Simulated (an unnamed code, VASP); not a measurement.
WC: VASP beside the unnamed code

Contents of POSCAR:

```
WC
1.0
    0.0000000000      2.3021091000      2.3021091000
    2.3021091000      0.0000000000      2.3021091000
    2.3021091000      2.3021091000      0.0000000000
W C
1 1
Direct
    0.0000000000      0.0000000000      0.0000000000
    0.7500000000      0.7500000000      0.7500000000
```

INCAR.step1

```
SYSTEM = WC
ALGO     = Normal         ! electronic algorithm
EDIFF    = 1E-5           ! SCF threshold, eV
EDIFFG   = -0.005         ! ionic threshold
ENCUT    = 800            ! plane-wave cutoff, eV
GGA      = PE             ! functional
GGA_COMPAT= .FALSE.      
IBRION   = 2              ! ionic algorithm
ISIF     = 3              ! what is computed and relaxed
ISMEAR   = -1             ! smearing method
KPAR     = 8            
LASPH    = .TRUE.         ! aspherical terms in the spheres
LCHARG   = .FALSE.        ! write CHGCAR
LREAL    = .FALSE.        ! projectors in reciprocal space
LWAVE    = .TRUE.         ! write WAVECAR
NBANDS   = 16             ! bands
NELM     = 120            ! most SCF steps
NELMIN   = 4            
NSW      = 100            ! ionic steps
PREC     = Accurate       ! precision mode
SIGMA    = 0.05           ! smearing width, eV
```

INCAR.step2

```
SYSTEM = WC
AEXX     = 0.25           ! exact-exchange fraction
ALGO     = Normal         ! electronic algorithm
EDIFF    = 1E-7           ! SCF threshold, eV
EDIFFG   = -0.01          ! ionic threshold
ENCUT    = 800            ! plane-wave cutoff, eV
GGA      = PS             ! functional
GGA_COMPAT= .FALSE.      
HFSCREEN = 0.207          ! screening, 1/A
IBRION   = 2              ! ionic algorithm
ISIF     = 3              ! what is computed and relaxed
ISMEAR   = -1             ! smearing method
ISTART   = 1            
KPAR     = 8            
LASPH    = .TRUE.         ! aspherical terms in the spheres
LCHARG   = .FALSE.        ! write CHGCAR
LHFCALC  = .TRUE.         ! exact exchange
LREAL    = .FALSE.        ! projectors in reciprocal space
LWAVE    = .FALSE.        ! write WAVECAR
NELM     = 120            ! most SCF steps
NELMIN   = 4            
NSW      = 60             ! ionic steps
PREC     = Accurate       ! precision mode
PRECFOCK = Normal       
SIGMA    = 0.05           ! smearing width, eV
```

The input KPOINTS:

```
k-points
0
G
  5 5 5
  0 0 0
```

The input input:

```
crystal:
  lattice:
    - [0.0, 2.3021091, 2.3021091]
    - [2.3021091, 0.0, 2.3021091]
    - [2.3021091, 2.3021091, 0.0]
  atoms:
    - { symbol: W, position: [0.0, 0.0, 0.0] }
    - { symbol: C, position: [0.75, 0.75, 0.75] }
hamiltonian:
  xc:
    exchange: hjs_pbesol
    correlation: pbesol
    exx: { coeff: 0.25, omega: 0.207 }
  pseudopotentials: { kind: paw }
kpoints:
  mp_grid: { grid: [5, 5, 5] }
scf:
  occupations: { method: fermi_dirac, width: 0.05 }
output:
  forces: true
  stress: true
  eigenvalues: true
relax:
  f_tol: 0.01
  max_steps: 40
  cell: { stress_tol: 0.05 }
```

Alike in both runs: task relaxation of cell and atoms; functional PBEsol-based screened hybrid with a share of 0.25 of exact exchange and HFSCREEN = 0.207; k mesh 5 × 5 × 5; occupations fermi-dirac, width 0.05 eV; no spin polarisation.

|  | VASP | unnamed code |
| --- | --- | --- |
| version | VASP 6.6.1 | unnamed code |
| potentials or method | VASP PAW PBE potentials, release 64 (W_sv, C) | unnamed-code PAW |
| plane-wave cutoff (eV) | 800 | 420 |
| valence electrons in the cell | 18 | 18 |

VASP gave:

```
gap on the k mesh at the Fermi level, each at its own relaxed structure (eV)  : none
relaxed volume (Å³/atom)                                                      : 12.48
relaxed length of the cell vector where the two differ most in proportion (Å) : 3.281
```

**Question.** What did the unnamed code give for the same quantities?

**Answer.** gap on the k mesh at the Fermi level, each at its own relaxed structure (eV): none; relaxed volume (Å³/atom): 12.47; relaxed length of the cell vector where the two differ most in proportion (Å): 3.280.

VASP's potentials were made for PBE, not for PBEsol-based screened hybrid. A gap of «none» marks a metal or a gap that the smearing closes.

The k mesh is coarse, so the values compare programs but aren't converged. Neither program's run includes spin-orbit coupling. Noted on the unnamed code's run: the plane-wave basis is chosen anew once the cell has moved, so the energies of steps on either side of that aren't comparable.

Run times:

- unnamed code: 29 s of wall time on 1 NVIDIA H100 GPU, with 2 threads of an AMD EPYC 7R13 (Zen 3).

Each time is that of a single run on a shared host, so it is rough. The unnamed code's time covers its whole relaxation, of 4 steps. The unnamed code was a development build. These times show the scale of the cost.
